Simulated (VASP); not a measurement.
# HgTe (P1) in VASP: single point with PBEsol+D3(BJ)

Aim: the single point of HgTe with PBEsol+D3(BJ).

Everything below comes from runs of VASP 6.6.1. Logs are shortened: lines on timing, memory, paths and dates and some standing lists are left out, and cuts for length are marked.

**1. The cell of the first run**

The typed cell holds 2 atoms: a = 4.581 Å, b = 4.581 Å, c = 4.581 Å, α = 96.66°, β = 96.66°, γ = 140.19°.

**2. Single point, PBEsol+D3(BJ)**

Contents of INCAR:

```
SYSTEM = HgTe
PREC = Accurate ; ENCUT = 500
EDIFF = 1E-6 ; ISMEAR = -1
SIGMA = 0.05 ; LREAL = .False.
LASPH = .True. ; NELM = 120
ALGO = Normal ; ISIF = 2
LWAVE = .False. ; LCHARG = .False.
GGA = PS ; IVDW = 12
NBANDS = 16 ; GGA_COMPAT = .False.
```

Contents of KPOINTS:

```
Automatic mesh
0
Gamma
  3 3 3
  0.5 0.5 0.5
```

Contents of POSCAR:

```
HgTe
1.0
   -3.0456030000      3.0456030000      1.5594100000
    3.0456030000     -3.0456030000      1.5594100000
    3.0456030000      3.0456030000     -1.5594100000
Hg Te
1 1
Direct
    0.2500000000      0.7500000000      0.5000000000
    0.0300000000      0.0000000000      0.0000000000
```

Potentials or basis: VASP PAW PBE potentials, release 64 (Hg, Te).

Started as:

```
> cat potpaw_PBE.64/Hg/POTCAR potpaw_PBE.64/Te/POTCAR > POTCAR
> mpirun -np 1 vasp_std > vasp.out
```

OUTCAR:

```text
SYSTEM = HgTe
   PREC = Accurate
   ENCUT = 500
   EDIFF = 1E-6
   ISMEAR = -1
   LREAL = .False.
   LASPH = .True.
   NELM = 120
   ISIF = 2
   GGA = PS
   IVDW = 12
 IVDW          = 12

 ion  position               nearest neighbor table
   1  0.250  0.750  0.500-   2 3.05   2 3.07   2 3.22   2 3.25   2 3.74
   2  0.030  0.000  0.000-   1 3.05   1 3.07   1 3.22   1 3.25   1 3.74

  LATTYP: Found a body centered tetragonal cell.
 ALAT       =     6.0912060000
 C/A-ratio  =     0.5120201156

  Lattice vectors:

 A1 = (  -3.0456030000,   3.0456030000,   1.5594100000)
 A2 = (   3.0456030000,  -3.0456030000,   1.5594100000)
 A3 = (   3.0456030000,   3.0456030000,  -1.5594100000)

Analysis of symmetry for initial positions (statically):
=====================================================================
 Subroutine PRICEL returns:
 Original cell was already a primitive cell.

 Routine SETGRP: Setting up the symmetry group for a
 body centered tetragonal supercell.

 Subroutine GETGRP returns: Found  1 space group operations
 (whereof  1 operations were pure point group operations)
 out of a pool of 16 trial point group operations.

The static configuration has the point symmetry C_1 .

Analysis of symmetry for dynamics (positions and initial velocities):
=====================================================================
 Subroutine PRICEL returns:
 Original cell was already a primitive cell.

 Routine SETGRP: Setting up the symmetry group for a
 body centered tetragonal supercell.

 Subroutine GETGRP returns: Found  1 space group operations
 (whereof  1 operations were pure point group operations)
 out of a pool of 16 trial point group operations.

The dynamic configuration has the point symmetry C_1 .

 Subroutine INISYM returns: Found  1 space group operations
 (whereof  1 operations are pure point group operations),
 and found     1 'primitive' translations

----------------------------------------------------------------------------------------

                                     Primitive cell

  volume of cell :      57.8585

  direct lattice vectors                    reciprocal lattice vectors
    -3.045603000  3.045603000  1.559410000     0.000000000  0.164171102  0.320634086
     3.045603000 -3.045603000  1.559410000     0.164171102  0.000000000  0.320634086
     3.045603000  3.045603000 -1.559410000     0.164171102  0.164171102  0.000000000

  length of vectors
     4.580737366  4.580737366  4.580737366     0.360219888  0.360219888  0.232172999

  position of ions in fractional coordinates (direct lattice)
     0.250000000  0.750000000  0.500000000
     0.030000000  0.000000000  0.000000000

  ion indices of the primitive-cell ions
   primitive index   ion index
                 1           1
                 2           2

----------------------------------------------------------------------------------------

 KPOINTS: Automatic mesh

Automatic generation of k-mesh.
 Grid dimensions read from file:
 generate k-points for:    3    3    3

 Generating k-lattice:

  Cartesian coordinates                     Fractional coordinates (reciprocal lattice)
     0.000000000  0.054723701  0.106878029     0.333333333  0.000000000  0.000000000
     0.054723701  0.000000000  0.106878029     0.000000000  0.333333333  0.000000000
     0.054723701  0.054723701  0.000000000     0.000000000  0.000000000  0.333333333

  Length of vectors
     0.120073296  0.120073296  0.077391000

  Shift w.r.t. Gamma in fractional coordinates (k-lattice)
     0.500000000  0.500000000  0.500000000

 Subroutine IBZKPT returns following result:
 ===========================================

 Found     14 irreducible k-points:

 Following reciprocal coordinates:
            Coordinates               Weight
  0.166667  0.166667  0.166667      2.000000
  0.500000 -0.166667 -0.166667      2.000000
  0.166667  0.166667  0.500000      2.000000
 -0.166667  0.500000 -0.166667      2.000000
 -0.166667  0.166667  0.166667      2.000000
  0.166667 -0.166667  0.166667      2.000000
  0.500000  0.500000  0.166667      2.000000
  0.166667 -0.166667  0.500000      2.000000
 -0.166667  0.500000  0.166667      2.000000
  0.500000 -0.166667  0.166667      2.000000
  0.500000 -0.166667  0.500000      2.000000
 -0.166667  0.500000  0.500000      2.000000
 -0.166667 -0.166667  0.166667      2.000000
  0.500000  0.500000  0.500000      1.000000
   k-points           NKPTS =     14   k-points in BZ     NKDIM =     14   number of bands    NBANDS=     16
   number of dos      NEDOS =    301   number of ions     NIONS =      2
   total plane-waves  NPLWV =  46656
   dimension x,y,z NGX =    36 NGY =   36 NGZ =   36
   dimension x,y,z NGXF=    72 NGYF=   72 NGZF=   72
   ions per type =               1   1
   NGX,Y,Z   is equivalent  to a cutoff of  13.07, 13.07, 13.07 a.u.
   NGXF,Y,Z  is equivalent  to a cutoff of  26.13, 26.13, 26.13 a.u.
 SYSTEM =  HgTe
   PREC   = accura    normal or accurate (medium, high low for compatibility)
   ISTART =      0    job   : 0-new  1-cont  2-samecut
   ICHARG =      2    charge: 1-file 2-atom 10-const
   ISPIN  =      1    spin polarized calculation?
   LNONCOLLINEAR =      F non collinear calculations
   LSORBIT =      F    spin-orbit coupling
   LASPH  =      T    aspherical Exc in radial PAW
   ENCUT  =  500.0 eV  36.75 Ry    6.06 a.u.   8.35  8.35  8.35*2*pi/ulx,y,z
   NELM   =    120;   NELMIN=  2; NELMDL= -5     # of ELM steps
   EDIFF  = 0.1E-05   stopping-criterion for ELM
   LREAL  =      F    real-space projection
   EDIFFG = 0.1E-04   stopping-criterion for IOM
   NSW    =      0    number of steps for IOM
   IBRION =     -1    ionic relax: 0-MD 1-quasi-New 2-CG
   NFREE  =      0    steps in history (QN), initial steepest desc. (CG)
   ISIF   =      2    stress and relaxation
   ISYM   =      2    0-nonsym 1-usesym 2-fastsym
   POTIM  = 0.5000    time-step for ionic-motion
   TEBEG  =    0.0;   TEEND  =   0.0 temperature during run
   PSTRESS=    0.0 pullay stress
   NELECT =      18.0000    total number of electrons
   NUPDOWN=      -1.0000    fix difference up-down
   EMIN   =  10.00;   EMAX   =-10.00  energy-range for DOS
   EFERMI =   0.00;   METHOD = LEGACY
   ISMEAR =    -1;   SIGMA  =   0.05  broadening in eV -4-tet -1-fermi 0-gaus
   EFERMI_NEDOS =   21; number of points for ismear=-14 and -15
   IALGO  =     38    algorithm
   IMIX   =      4    mixing-type and parameters
     AMIX     =   0.40;   BMIX     =  1.00
     AMIX_MAG =   1.60;   BMIX_MAG =  1.00
  volume/ion in A,a.u.               =      28.93       195.22
  Fermi-wavevector in a.u.,A,eV,Ry     =   1.109286  2.096246 16.742166  1.230515
  Thomas-Fermi vector in A             =   2.245823
   LORBIT       =      0    0 simple, 1 ext, 2 COOP (PROOUT), +10 PAW based schemes
   GGA     = PS    functional components
   LHFCALC =     F    Hartree Fock is set to
   AEXX    =    0.0000 exact exchange contribution
   IVDW    =    12    specifies the selected vdW correction
   LEPSILON=     F    determine dielectric tensor
   LRPA    =     F    only Hartree local field effects (RPA)
 non-spin polarized calculation
  energy-cutoff  :      500.00
  volume of cell :       57.86
 maximum number of plane-waves:      1477
 NGX is ok and might be reduce to    36
   NGX = 17   NGY = 17   NGZ = 17

 number of electron      18.0000002 magnetization

 Free energy of the ion-electron system (eV)
  ---------------------------------------------------
  ext. energy  EPLUGINS =         0.00000000
  ---------------------------------------------------
  free energy    TOTEN  =        -4.38612902 eV

  energy without entropy =       -4.36727823  energy(sigma->0) =       -4.37670362

 E-fermi :   4.2353     XC(G=0):  -9.9891

 val. band max:        3.8566418115   @ k =   0.5000   0.5000   0.1667
 cond. band min:       4.2733172489   @ k =  -0.1667   0.5000   0.5000
 fundamental gap:      0.4166754374
 Fermi energy:         4.2353223799

 k-point     1 :       0.1667    0.1667    0.1667
  band No.  band energies     occupation
      1      -6.5037      2.00000
      2      -2.5677      2.00000
      3      -2.5217      2.00000
      4      -2.3924      2.00000
      5      -2.2306      2.00000
      6      -2.0817      2.00000
[... 8 lines left out ...]
     15      12.7159      0.00000
     16      13.7504      0.00000

 k-point     2 :       0.5000   -0.1667   -0.1667
  band No.  band energies     occupation
      1      -6.5016      2.00000
      2      -2.5932      2.00000
      3      -2.4919      2.00000
      4      -2.3949      2.00000
      5      -2.2378      2.00000
      6      -2.0792      2.00000
[... 8 lines left out ...]
     15      12.6966      0.00000
     16      13.7516      0.00000

 k-point     3 :       0.1667    0.1667    0.5000
  band No.  band energies     occupation
      1      -6.4957      2.00000
      2      -2.5882      2.00000
      3      -2.4728      2.00000
      4      -2.3939      2.00000
      5      -2.2392      2.00000
      6      -2.0898      2.00000
[... 8 lines left out ...]
     15      12.6867      0.00000
     16      13.7148      0.00000

 k-point     4 :      -0.1667    0.5000   -0.1667
  band No.  band energies     occupation
      1      -6.5015      2.00000
      2      -2.5884      2.00000
      3      -2.4907      2.00000
      4      -2.4037      2.00000
      5      -2.2368      2.00000
      6      -2.0782      2.00000
[... 8 lines left out ...]
     15      12.6965      0.00000
     16      13.7528      0.00000

 k-point     5 :      -0.1667    0.1667    0.1667
  band No.  band energies     occupation
      1      -7.9859      2.00000
      2      -3.1726      2.00000
      3      -2.5848      2.00000
      4      -2.4244      2.00000
      5      -1.9339      2.00000
      6      -1.9262      2.00000
[... 8 lines left out ...]
     15      15.0099      0.00000
     16      15.9486      0.00000

 k-point     6 :       0.1667   -0.1667    0.1667
  band No.  band energies     occupation
      1      -7.9892      2.00000
      2      -3.1760      2.00000
      3      -2.5629      2.00000
      4      -2.4230      2.00000
      5      -1.9398      2.00000
      6      -1.9211      2.00000
[... 8 lines left out ...]
     15      15.0167      0.00000
     16      15.9667      0.00000

 k-point     7 :       0.5000    0.5000    0.1667
  band No.  band energies     occupation
      1      -7.6578      2.00000
      2      -3.2075      2.00000
      3      -2.6231      2.00000
      4      -2.5533      2.00000
      5      -1.9169      2.00000
      6      -1.8977      2.00000
[... 8 lines left out ...]
     15      15.2210      0.00000
     16      15.6349      0.00000

 k-point     8 :       0.1667   -0.1667    0.5000
  band No.  band energies     occupation
      1      -7.6538      2.00000
      2      -3.2094      2.00000
      3      -2.6031      2.00000
      4      -2.5504      2.00000
      5      -1.9176      2.00000
      6      -1.9094      2.00000
[... 8 lines left out ...]
     15      15.0772      0.00000
     16      15.6418      0.00000

 k-point     9 :      -0.1667    0.5000    0.1667
  band No.  band energies     occupation
      1      -6.3788      2.00000
      2      -2.6109      2.00000
      3      -2.5940      2.00000
      4      -2.2311      2.00000
      5      -2.1658      2.00000
      6      -2.0592      2.00000
[... 8 lines left out ...]
     15      14.2102      0.00000
     16      15.4931      0.00000

 k-point    10 :       0.5000   -0.1667    0.1667
  band No.  band energies     occupation
      1      -6.3911      2.00000
      2      -2.6029      2.00000
      3      -2.5788      2.00000
      4      -2.2126      2.00000
      5      -2.1663      2.00000
      6      -2.0402      2.00000
[... 8 lines left out ...]
     15      14.2957      0.00000
     16      15.5095      0.00000

 k-point    11 :       0.5000   -0.1667    0.5000
  band No.  band energies     occupation
      1      -6.3768      2.00000
      2      -2.5906      2.00000
      3      -2.5542      2.00000
      4      -2.2116      2.00000
      5      -2.1695      2.00000
      6      -2.0911      2.00000
[... 8 lines left out ...]
     15      14.0569      0.00000
     16      15.2611      0.00000

 k-point    12 :      -0.1667    0.5000    0.5000
  band No.  band energies     occupation
      1      -6.3891      2.00000
      2      -2.5858      2.00000
      3      -2.5352      2.00000
      4      -2.1950      2.00000
      5      -2.1694      2.00000
      6      -2.0697      2.00000
[... 8 lines left out ...]
     15      14.1464      0.00000
     16      15.2562      0.00000

 k-point    13 :      -0.1667   -0.1667    0.1667
  band No.  band energies     occupation
      1      -6.7886      2.00000
      2      -2.5439      2.00000
      3      -2.5369      2.00000
      4      -2.3941      2.00000
      5      -2.2913      2.00000
      6      -1.9423      2.00000
[... 8 lines left out ...]
     15      14.1944      0.00000
     16      14.3249      0.00000

 k-point    14 :       0.5000    0.5000    0.5000
  band No.  band energies     occupation
      1      -7.5775      2.00000
      2      -3.1996      2.00000
      3      -2.1614      2.00000
      4      -1.9208      2.00000
      5      -1.9102      2.00000
      6      -1.8835      2.00000
[... 8 lines left out ...]
     15      17.5644      0.00000
     16      17.6386      0.00000

------------------------ aborting loop because EDIFF is reached ----------------------------------------

 Edisp (eV)   -0.81265

 E8    (eV) :    -0.5508

  FORCE on cell =-STRESS in cart. coord.  units (eV):
  Direction    XX          YY          ZZ          XY          YZ          ZX
  --------------------------------------------------------------------------------------
  -------------------------------------------------------------------------------------
  Total      -2.18865    -1.88862    -2.74393     0.01924     0.12128     0.08290
  in kB     -60.60663   -52.29828   -75.98297     0.53280     3.35845     2.29553
  external pressure =      -62.96 kB  Pullay stress =        0.00 kB

 VOLUME and BASIS-vectors are now :
 -----------------------------------------------------------------------------
  energy-cutoff  :      500.00
  volume of cell :       57.86
      direct lattice vectors                 reciprocal lattice vectors
    -3.045603000  3.045603000  1.559410000     0.000000000  0.164171102  0.320634086
     3.045603000 -3.045603000  1.559410000     0.164171102  0.000000000  0.320634086
     3.045603000  3.045603000 -1.559410000     0.164171102  0.164171102  0.000000000

 POSITION                                       TOTAL-FORCE (eV/Angst)
 -----------------------------------------------------------------------------------
      3.04560      0.00000      0.77970        -0.127372      0.114833     -0.000121
     -0.09137      0.09137      0.04678         0.127372     -0.114833      0.000121
 -----------------------------------------------------------------------------------
    total drift:                               -0.000002      0.000001     -0.000016

  FREE ENERGIE OF THE ION-ELECTRON SYSTEM (eV)
  ---------------------------------------------------
  free  energy   TOTEN  =        -5.1987769431 eV

  energy  without entropy=       -5.1799261605  energy(sigma->0) =       -5.18935155
```

Run time: 39 s. Hardware: 1 thread of Intel Xeon 8259CL, shared host; peak memory 0.21 GiB.

What came out:

```
Free energy                : -5.1988 eV
Pressure                   : -6.3 GPa
Largest force              : 0.171 eV/Å
Band gap on the k mesh     : zero (band 9 reaches 4.37 eV, above the bottom of band 10 at 3.21 eV)
Dispersion energy per atom : -0.406 eV
```

Forces in eV/Å, atoms in the order of the input:
```
Hg  -0.127  0.115  0.000
Te   0.127 -0.115  0.000
```

Caveat: the k points lie up to 0.75 Å⁻¹ apart; three body term missing; the PAW data sets were made with another functional, which shifts forces and pressure a little; spin-orbit coupling is left out, which moves the levels of the heavy elements; pairwise dispersion overbinds metals, which lowers pressure and volume.
